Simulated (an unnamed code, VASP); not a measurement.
# Be: VASP beside the unnamed code

Contents of INCAR:

```
SYSTEM = Be
PREC = Accurate
ENCUT = 520
EDIFF = 1E-7
ISMEAR = 0
SIGMA = 0.15
LREAL = .FALSE.
LASPH = .TRUE.
NELM = 80
ALGO = Normal
ISIF = 2
LWAVE = .FALSE.
LCHARG = .TRUE.
GGA = PS
LELF = .TRUE.
LVHAR = .TRUE.
NBANDS = 9
```

KPOINTS

```
regular mesh
0
G
  24 24 14
  0 0 0
```

File POSCAR:

```
Be
1.0
    2.3684870445      0.0000000000      0.0000000000
   -1.1842435223      2.0511699490      0.0000000000
    0.0000000000      0.0000000000      3.6549135000
Be
2
Direct
    0.3333333333      0.6666666667      0.2500000000
    0.6666666667      0.3333333333      0.7500000000
```

Input for the unnamed code:

```yaml
crystal:
  lattice:
    - [2.3684870445, 0.0, 0.0]
    - [-1.1842435223, 2.051169949, 0.0]
    - [0.0, 0.0, 3.6549135]
  atoms:
    - { symbol: Be, position: [0.3333333333, 0.6666666667, 0.25] }
    - { symbol: Be, position: [0.6666666667, 0.3333333333, 0.75] }
basis:
  ecutwfc: 420
kpoints:
  mp_grid: { grid: [24, 24, 14] }
hamiltonian:
  xc: pbesol
scf:
  occupations: { method: gaussian, width: 0.15 }
output:
  forces: true
  stress: true
  eigenvalues: true
  write_density: true
  write_potential: true
  elf: true
  volumetric_format: npy
```

Change from the starting cell: strain +0.030 along x and y, +0.015 along z, atoms carried along.

Alike in both runs: task single point; functional PBEsol; k mesh 24 × 24 × 14; occupations gaussian, width 0.15 eV; no spin polarisation.

```csv
,VASP,unnamed code
version,VASP 6.6.1,unnamed code
potentials or method,"VASP PAW PBE potentials, release 64 (Be)","scalar-relativistic, plane waves, PAW"
plane-wave cutoff (eV),520,420
valence electrons in the cell,4,4
```

```csv
,VASP,unnamed code,unnamed code less VASP
gap on the k mesh at the Fermi level (eV),none,none,-
pressure (GPa),-12.1,-12.4,-0.26
"traceless stress, the component that is largest in VASP (GPa)",2.48,2.43,-0.050
```

VASP's potentials were made for PBE, not for PBEsol. A gap of «none» marks a metal or a gap that the smearing closes.

Run times:

- unnamed code: 5 s of wall time on 1 thread of an Arm Neoverse V1, started by `dft run input.yaml --threads 1 --pin off --max-ram 2560MiB --backend cpu --events-out ev --progress --plain --runs-dir out`.

Each time is that of a single run on a host shared with other jobs, which can slow it. A time includes anything else that the run computed. The unnamed code was a development build.
